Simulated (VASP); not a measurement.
# Bi (Im-3m) in VASP: notebook

Bi is run at these levels: PBEsol; tasks: single point, relaxation of cell and atoms.

Program: VASP 6.6.1. These are calculated values, not measurements. Logs are shortened: lines on timing, memory, paths and dates and some standing lists are left out, and cuts for length are marked.

### Step 1. The cell of the first run

Symmetry: Im-3m, No. 229, cubic system. The conventional cell has a = 3.754 Å, b = 3.754 Å, c = 3.754 Å, α = 90.00°, β = 90.00°, γ = 90.00°. Within 4.3 Å of Bi (site symmetry m-3m) lie 14 Bi at 3.25 to 3.75 Å.

This isn't the form of Bi at room conditions, which is rhombohedral.

### Step 2. Single point, PBEsol

INCAR reads:

```
PREC = Accurate
ENCUT = 500
EDIFF = 1E-6
ISMEAR = -1
SIGMA = 0.1
LREAL = F
LASPH = T
NELM = 120
ALGO = Normal
ISIF = 2
LWAVE = F
LCHARG = T
GGA = PS
LELF = T
LVHAR = T
NBANDS = 14
GGA_COMPAT = F
```

KPOINTS reads:

```
Automatic mesh
0
Gamma
  14 14 14
```

POSCAR reads:

```
Bi
1.0
   -1.8770214485      1.8770214485      1.8770214485
    1.8770214485     -1.8770214485      1.8770214485
    1.8770214485      1.8770214485     -1.8770214485
Bi
1
Direct
    0.0000000000      0.0000000000      0.0000000000
```

Potentials or basis: VASP PAW PBE potentials, release 64 (Bi_d).

Launch:

```console
> cat potpaw_PBE.64/Bi_d/POTCAR > POTCAR
> mpirun -np 1 vasp_std > vasp.out
```

OUTCAR:

```text
PREC = Accurate
   ENCUT = 500
   EDIFF = 1E-6
   ISMEAR = -1
   LREAL = F
   LASPH = T
   NELM = 120
   ISIF = 2
   GGA = PS

 ion  position               nearest neighbor table
   1  0.000  0.000  0.000-

  LATTYP: Found a body centered cubic cell.
 ALAT       =     3.7540428970

  Lattice vectors:

 A1 = (  -1.8770214485,   1.8770214485,   1.8770214485)
 A2 = (   1.8770214485,  -1.8770214485,   1.8770214485)
 A3 = (   1.8770214485,   1.8770214485,  -1.8770214485)

Analysis of symmetry for initial positions (statically):
=====================================================================
 Subroutine PRICEL returns:
 Original cell was already a primitive cell.

 Routine SETGRP: Setting up the symmetry group for a
 body centered cubic supercell.

 Subroutine GETGRP returns: Found 48 space group operations
 (whereof 48 operations were pure point group operations)
 out of a pool of 48 trial point group operations.

The static configuration has the point symmetry O_h .

Analysis of symmetry for dynamics (positions and initial velocities):
=====================================================================
 Subroutine PRICEL returns:
 Original cell was already a primitive cell.

 Routine SETGRP: Setting up the symmetry group for a
 body centered cubic supercell.

 Subroutine GETGRP returns: Found 48 space group operations
 (whereof 48 operations were pure point group operations)
 out of a pool of 48 trial point group operations.

The dynamic configuration has the point symmetry O_h .

 Subroutine INISYM returns: Found 48 space group operations
 (whereof 48 operations are pure point group operations),
 and found     1 'primitive' translations

----------------------------------------------------------------------------------------

                                     Primitive cell

  volume of cell :      26.4526

  direct lattice vectors                    reciprocal lattice vectors
    -1.877021449  1.877021449  1.877021449     0.000000000  0.266379481  0.266379481
     1.877021449 -1.877021449  1.877021449     0.266379481  0.000000000  0.266379481
     1.877021449  1.877021449 -1.877021449     0.266379481  0.266379481  0.000000000

  length of vectors
     3.251096516  3.251096516  3.251096516     0.376717475  0.376717475  0.376717475

  position of ions in fractional coordinates (direct lattice)
     0.000000000  0.000000000  0.000000000

  ion indices of the primitive-cell ions
   primitive index   ion index
                 1           1

----------------------------------------------------------------------------------------

 KPOINTS: Automatic mesh

Automatic generation of k-mesh.
 Grid dimensions read from file:
 generate k-points for:   14   14   14

 Generating k-lattice:

  Cartesian coordinates                     Fractional coordinates (reciprocal lattice)
     0.000000000  0.019027106  0.019027106     0.071428571  0.000000000  0.000000000
     0.019027106  0.000000000  0.019027106     0.000000000  0.071428571  0.000000000
     0.019027106  0.019027106  0.000000000     0.000000000  0.000000000  0.071428571

  Length of vectors
     0.026908391  0.026908391  0.026908391

  Shift w.r.t. Gamma in fractional coordinates (k-lattice)
     0.000000000  0.000000000  0.000000000

 Subroutine IBZKPT returns following result:
 ===========================================

 Found    104 irreducible k-points:

 Following reciprocal coordinates:
            Coordinates               Weight
  0.000000  0.000000  0.000000      1.000000
  0.071429  0.000000  0.000000     12.000000
  0.142857  0.000000  0.000000     12.000000
  0.214286  0.000000  0.000000     12.000000
  0.285714  0.000000  0.000000     12.000000
  0.357143  0.000000  0.000000     12.000000
[... 16 lines left out ...]
  0.285714  0.285714  0.000000     24.000000
  0.357143  0.285714  0.000000     24.000000
 [... further k-points ...]
   k-points           NKPTS =    104   k-points in BZ     NKDIM =    104   number of bands    NBANDS=     14
   number of dos      NEDOS =    301   number of ions     NIONS =      1
   total plane-waves  NPLWV =  13824
   dimension x,y,z NGX =    24 NGY =   24 NGZ =   24
   dimension x,y,z NGXF=    48 NGYF=   48 NGZF=   48
   ions per type =               1
   NGX,Y,Z   is equivalent  to a cutoff of  12.27, 12.27, 12.27 a.u.
   NGXF,Y,Z  is equivalent  to a cutoff of  24.54, 24.54, 24.54 a.u.
 SYSTEM =  unknown system
   PREC   = accura    normal or accurate (medium, high low for compatibility)
   ISTART =      0    job   : 0-new  1-cont  2-samecut
   ICHARG =      2    charge: 1-file 2-atom 10-const
   ISPIN  =      1    spin polarized calculation?
   LNONCOLLINEAR =      F non collinear calculations
   LSORBIT =      F    spin-orbit coupling
   LASPH  =      T    aspherical Exc in radial PAW
   ENCUT  =  500.0 eV  36.75 Ry    6.06 a.u.   5.93  5.93  5.93*2*pi/ulx,y,z
   NELM   =    120;   NELMIN=  2; NELMDL= -5     # of ELM steps
   EDIFF  = 0.1E-05   stopping-criterion for ELM
   LREAL  =      F    real-space projection
   EDIFFG = 0.1E-04   stopping-criterion for IOM
   NSW    =      0    number of steps for IOM
   IBRION =     -1    ionic relax: 0-MD 1-quasi-New 2-CG
   NFREE  =      0    steps in history (QN), initial steepest desc. (CG)
   ISIF   =      2    stress and relaxation
   ISYM   =      2    0-nonsym 1-usesym 2-fastsym
   POTIM  = 0.5000    time-step for ionic-motion
   TEBEG  =    0.0;   TEEND  =   0.0 temperature during run
   PSTRESS=    0.0 pullay stress
   NELECT =      15.0000    total number of electrons
   NUPDOWN=      -1.0000    fix difference up-down
   EMIN   =  10.00;   EMAX   =-10.00  energy-range for DOS
   EFERMI =   0.00;   METHOD = LEGACY
   ISMEAR =    -1;   SIGMA  =   0.10  broadening in eV -4-tet -1-fermi 0-gaus
   EFERMI_NEDOS =   21; number of points for ismear=-14 and -15
   IALGO  =     38    algorithm
   IMIX   =      4    mixing-type and parameters
     AMIX     =   0.40;   BMIX     =  1.00
     AMIX_MAG =   1.60;   BMIX_MAG =  1.00
  volume/ion in A,a.u.               =      26.45       178.51
  Fermi-wavevector in a.u.,A,eV,Ry     =   1.355031  2.560638 24.981794  1.836110
  Thomas-Fermi vector in A             =   2.482153
   LORBIT       =      0    0 simple, 1 ext, 2 COOP (PROOUT), +10 PAW based schemes
   GGA     = PS    functional components
   LHFCALC =     F    Hartree Fock is set to
   AEXX    =    0.0000 exact exchange contribution
   IVDW    =     0    specifies the selected vdW correction
   LEPSILON=     F    determine dielectric tensor
   LRPA    =     F    only Hartree local field effects (RPA)
 non-spin polarized calculation
  energy-cutoff  :      500.00
  volume of cell :       26.45
 maximum number of plane-waves:       684
   NGX = 11   NGY = 11   NGZ = 11

 number of electron      14.9999992 magnetization

 Free energy of the ion-electron system (eV)
  ---------------------------------------------------
  ext. energy  EPLUGINS =         0.00000000
  ---------------------------------------------------
  free energy    TOTEN  =        -4.12844921 eV

  energy without entropy =       -4.10994150  energy(sigma->0) =       -4.11919536

 E-fermi :   9.9117     XC(G=0): -11.2388

 val. band max:        9.9078365677   @ k =   0.3571   0.1429  -0.0000
 cond. band min:       9.9618310010   @ k =  -0.4286   0.4286   0.2857
 fundamental gap:      0.0539944333
 Fermi energy:         9.9116862907

 k-point     1 :       0.0000    0.0000    0.0000
  band No.  band energies     occupation
      1     -13.1949      2.00000
      2     -13.1949      2.00000
      3     -13.1949      2.00000
      4     -12.9755      2.00000
      5     -12.9755      2.00000
      6      -4.8633      2.00000
      7      16.3288      0.00000
      8      16.3288      0.00000
      9      16.3288      0.00000
     10      20.3993      0.00000
     11      20.3993      0.00000
     12      20.3993      0.00000
     13      21.3588      0.00000
     14      22.7570      0.00000

 k-point     2 :       0.0714    0.0000    0.0000
  band No.  band energies     occupation
      1     -13.1985      2.00000
      2     -13.1895      2.00000
      3     -13.1777      2.00000
      4     -12.9796      2.00000
      5     -12.9759      2.00000
      6      -4.7506      2.00000
      7      15.1652      0.00000
      8      15.9417      0.00000
      9      16.1886      0.00000
     10      19.6581      0.00000
     11      20.0835      0.00000
     12      20.2891      0.00000
     13      22.0423      0.00000
     14      23.2453      0.00000

 k-point     3 :       0.1429    0.0000    0.0000
  band No.  band energies     occupation
      1     -13.2085      2.00000
      2     -13.1761      2.00000
      3     -13.1295      2.00000
      4     -12.9901      2.00000
      5     -12.9773      2.00000
      6      -4.4130      2.00000
      7      12.8979      0.00000
      8      15.0529      0.00000
      9      15.7863      0.00000
     10      18.6660      0.00000
     11      19.5056      0.00000
     12      20.2778      0.00000
     13      22.6926      0.00000
     14      24.3571      0.00000

 k-point     4 :       0.2143    0.0000    0.0000
  band No.  band energies     occupation
      1     -13.2230      2.00000
      2     -13.1618      2.00000
      3     -13.0589      2.00000
      4     -13.0013      2.00000
      5     -12.9793      2.00000
      6      -3.8551      2.00000
      7      10.4780      0.00692
      8      14.0471      0.00000
      9      15.2257      0.00000
     10      17.8646      0.00000
     11      18.9632      0.00000
     12      20.6188      0.00000
     13      23.0226      0.00000
     14      25.7667      0.00000

 k-point     5 :       0.2857    0.0000    0.0000
  band No.  band energies     occupation
      1     -13.2391      2.00000
      2     -13.1559      2.00000
      3     -13.0054      2.00000
      4     -12.9815      2.00000
      5     -12.9794      2.00000
      6      -3.0927      2.00000
      7       8.1756      2.00000
      8      13.1365      0.00000
      9      14.6590      0.00000
     10      17.2688      0.00000
     11      18.5282      0.00000
[... 276 lines left out ...]
 k-point    22 :       0.3571    0.2143   -0.0000
  band No.  band energies     occupation
      1     -13.2245      2.00000
      2     -13.1117      2.00000
      3     -13.0126      2.00000
      4     -12.9870      2.00000
      5     -12.8969      2.00000
      6      -0.4751      2.00000
      7       4.8497      2.00000
      8       8.1575      2.00000
      9      12.7535      0.00000
     10      18.7135      0.00000
     11      21.3015      0.00000
     12      22.7292      0.00000
     13      23.1156      0.00000
     14      28.0763      0.00000

 k-point    23 :       0.2857    0.2857    0.0000
  band No.  band energies     occupation
      1     -13.2181      2.00000
      2     -13.0889      2.00000
      3     -13.0238      2.00000
      4     -12.9840      2.00000
      5     -12.9154      2.00000
      6      -0.4507      2.00000
      7       5.4299      2.00000
      8       7.2536      2.00000
      9      12.6859      0.00000
     10      19.4577      0.00000
     11      20.4123      0.00000
     12      22.6447      0.00000
     13      25.6423      0.00000
     14      25.6811      0.00000

 k-point    24 :       0.3571    0.2857    0.0000
  band No.  band energies     occupation
      1     -13.2167      2.00000
      2     -13.0727      2.00000
      3     -13.0351      2.00000
      4     -12.9681      2.00000
      5     -12.9292      2.00000
      6      -0.1649      2.00000
      7       5.3972      2.00000
      8       6.6613      2.00000
      9      12.5981      0.00000
     10      19.5934      0.00000
     11      21.0729      0.00000
     12      21.6270      0.00000
     13      25.5713      0.00000
     14      27.7360      0.00000

 [... further k-points ...]

------------------------ aborting loop because EDIFF is reached ----------------------------------------

  FORCE on cell =-STRESS in cart. coord.  units (eV):
  Direction    XX          YY          ZZ          XY          YZ          ZX
  --------------------------------------------------------------------------------------
  -------------------------------------------------------------------------------------
  Total        1.6448646      1.6448646      1.6448646      0.0000000      0.0000000      0.0000000
  in kB       99.6260780     99.6260780     99.6260780      0.0000000      0.0000000      0.0000000
  external PRESSURE =      99.6260780 kB  Pullay stress =       0.0000000 kB

 VOLUME and BASIS-vectors are now :
 -----------------------------------------------------------------------------
  energy-cutoff  :      500.00
  volume of cell :       26.45
      direct lattice vectors                 reciprocal lattice vectors
    -1.877021449  1.877021449  1.877021449     0.000000000  0.266379481  0.266379481
     1.877021449 -1.877021449  1.877021449     0.266379481  0.000000000  0.266379481
     1.877021449  1.877021449 -1.877021449     0.266379481  0.266379481  0.000000000

 POSITION                                       TOTAL-FORCE (eV/Angst)
 -----------------------------------------------------------------------------------
      0.00000      0.00000      0.00000         0.000000     -0.000000      0.000000
 -----------------------------------------------------------------------------------
    total drift:                               -0.000000      0.000000      0.000000

  FREE ENERGIE OF THE ION-ELECTRON SYSTEM (eV)
  ---------------------------------------------------
  free  energy   TOTEN  =        -4.1284492081 eV

  energy  without entropy=       -4.1099415046  energy(sigma->0) =       -4.11919536
```

It used 16 s of CPU time on 1 thread of Intel Xeon 8481C (shared host).

Results:

* Free energy: -4.1284 eV
* Pressure: 10.0 GPa
* Band gap on the k mesh: zero (an odd number of electrons rules out a gap without spin polarisation)

Levels at points of the mesh, in eV from the Fermi level:
| k point | band 6 | band 7 | band 8 | band 9 | band 10 | band 11 |
| --- | --- | --- | --- | --- | --- | --- |
| (0.00, 0.00, 0.00) | -14.77 | 6.42 | 6.42 | 6.42 | 10.49 | 10.49 |
| (0.50, 0.00, 0.00) | -10.71 | -6.09 | 1.92 | 3.89 | 6.64 | 8.06 |
| (0.50, 0.50, 0.50) | -7.78 | -2.18 | -2.18 | -2.18 | 3.40 | 3.40 |

Caveat: the cell stands under pressure; the PAW data sets were made with another functional, which shifts forces and pressure a little; spin-orbit coupling is left out, which moves the levels of the heavy elements.

### Step 3. Relaxation of cell and atoms, PBEsol, target pressure 20 GPa, at which the enthalpy is minimised

This run uses another cell than the first one, of 31.12 Å³/atom.

INCAR reads:

```
SYSTEM = Bi
PREC = Accurate ; ENCUT = 500
EDIFF = 1E-7 ; ISMEAR = -1
SIGMA = 0.1 ; LREAL = .FALSE.
LASPH = .TRUE. ; NELM = 120
ALGO = Normal ; ISIF = 3
LWAVE = .FALSE. ; LCHARG = .FALSE.
GGA = PS ; IBRION = 2
NSW = 80 ; EDIFFG = -0.05
PSTRESS = 200.0 ; GGA_COMPAT = .FALSE.
NELMIN = 4
```

KPOINTS reads:

```
Automatic mesh
0
G
  14 14 14
  0 0 0
```

POSCAR reads:

```
Bi
1.0
   -1.9814305300      1.9814305300      1.9814305300
    1.9814305300     -1.9814305300      1.9814305300
    1.9814305300      1.9814305300     -1.9814305300
Bi
1
Direct
    0.0000000000      0.0000000000      0.0000000000
```

Potentials or basis: VASP PAW PBE potentials, release 64 (Bi_d).

Launch:

```console
> cat potpaw_PBE.64/Bi_d/POTCAR > POTCAR
> mpirun -np 1 vasp_std > vasp.out
```

Run time: 3.6 min. Hardware: 1 thread of Intel Xeon 8481C, shared host; peak memory 0.19 GiB.

The run converged. Its results:

| Item | Value |
| --- | --- |
| Free energy | -3.9416 eV |
| Relaxed volume | 24.38 Å³/atom |
| Relaxed cell | a = 3.164 Å, b = 3.164 Å, c = 3.164 Å, α = 109.47°, β = 109.47°, γ = 109.47° |
| Space group after relaxing (to 0.1 Å) | Im-3m (No. 229) |
| Energy change on relaxing (the run minimises the enthalpy) | +278.5 meV/atom |
| Ionic steps | 5 |
| Pressure after relaxing | 20.0 GPa |
| Band gap on the k mesh | zero (an odd number of electrons rules out a gap without spin polarisation) |

The path:
| step | energy change (eV) | largest force (eV/Å) | pressure (GPa) | volume (Å³) |
| --- | --- | --- | --- | --- |
| 1 | 0.0000 | 0.0000 | -2.07 | 31.12 |
| 2 | 4.4855 | 0.0000 | 186.34 | 15.53 |
| 3 | 0.1877 | 0.0000 | 15.55 | 25.20 |
| 4 | 0.2365 | 0.0000 | 18.01 | 24.74 |
| 5 | 0.2785 | 0.0000 | 20.05 | 24.38 |

Final structure:
```cif
data_structure
_symmetry_space_group_name_H-M 'P 1'
_symmetry_Int_Tables_number 1
_cell_length_a 3.1639
_cell_length_b 3.1639
_cell_length_c 3.1639
_cell_angle_alpha 109.471
_cell_angle_beta 109.471
_cell_angle_gamma 109.471
_cell_volume 24.38
loop_
_atom_site_label
_atom_site_type_symbol
_atom_site_fract_x
_atom_site_fract_y
_atom_site_fract_z
_atom_site_occupancy
Bi1 Bi 0.00000 0.00000 0.00000 1
```

Levels at points of the mesh, in eV from the Fermi level:
```tsv
k point	band 5	band 6	band 7	band 8	band 9	band 10	band 11
(0.00, 0.00, 0.00)	-22.99	-15.55	7.12	7.12	7.12	10.41	10.43
(0.50, 0.00, 0.00)	-22.81	-10.89	-6.69	2.06	4.02	7.01	8.31
(0.50, 0.50, 0.50)	-22.85	-7.46	-2.44	-2.44	-2.44	3.31	3.31
```

Caveat: the cell is relaxed towards a set pressure, so the run minimises the enthalpy, not the energy; the volume moved by over 15 % at a fixed basis, so the end points are rough; the PAW data sets were made with another functional, which shifts forces and pressure a little; spin-orbit coupling is left out, which moves the levels of the heavy elements.

(Continued in part 2 of 2.)

The gap in the log of VASP goes by the Fermi energy; the results here count the filled bands.